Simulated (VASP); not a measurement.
Write the native input for VASP 6.6.1 that does the following.

```yaml
Task: single point
Functional: PBE
Potentials_or_basis: VASP PAW PBE potentials, release 64 (La)
Cutoff: 520 eV
k_mesh: 15 × 15 × 8
Occupations: gaussian, width 0.1 eV
Spin: no spin polarisation
Dipole_correction: no
Further_INCAR_settings: ALGO = Fast; EDIFF = 1e-06; NBANDS = 18
```

The structure of La lies in POSCAR:

```
La
1.0
    3.5873374988      0.0000000000      0.0000000000
   -1.7936687494      3.1067254059      0.0000000000
    0.0000000000      0.0000000000      5.9422458254
La
2
Direct
    0.3333333333      0.6666666667      0.2500000000
    0.6666666667      0.3333333333      0.7500000000
```

The input as run:

INCAR

```
SYSTEM = La
PREC = Accurate ; ENCUT = 520
EDIFF = 1E-6 ; ISMEAR = 0
SIGMA = 0.1 ; LREAL = .False.
LASPH = .True. ; NELM = 80
ALGO = Fast ; ISIF = 2
LWAVE = .False. ; LCHARG = .False.
GGA = PE ; NBANDS = 18
```

KPOINTS

```
regular mesh
0
Gamma
  15 15 8
  0 0 0
```

Potentials or basis: VASP PAW PBE potentials, release 64 (La).

Command:

```console
$ cat potpaw_PBE.64/La/POTCAR > POTCAR
$ mpirun -np 1 vasp_std > vasp.out
```

It gave:

```
Pressure               : 3.8 GPa
Band gap on the k mesh : zero (bands 11 and 12 overlap by 1.63 eV)
```

Caveat: the cell stands under pressure; spin-orbit coupling is left out, which moves the levels of the heavy elements.

It took 7.8 min on 1 thread of Intel(R) Xeon(R) Platinum 8259CL CPU @ 2.50GHz (Skylake/Cascade Lake) (shared host), peak memory 0.32 GiB.
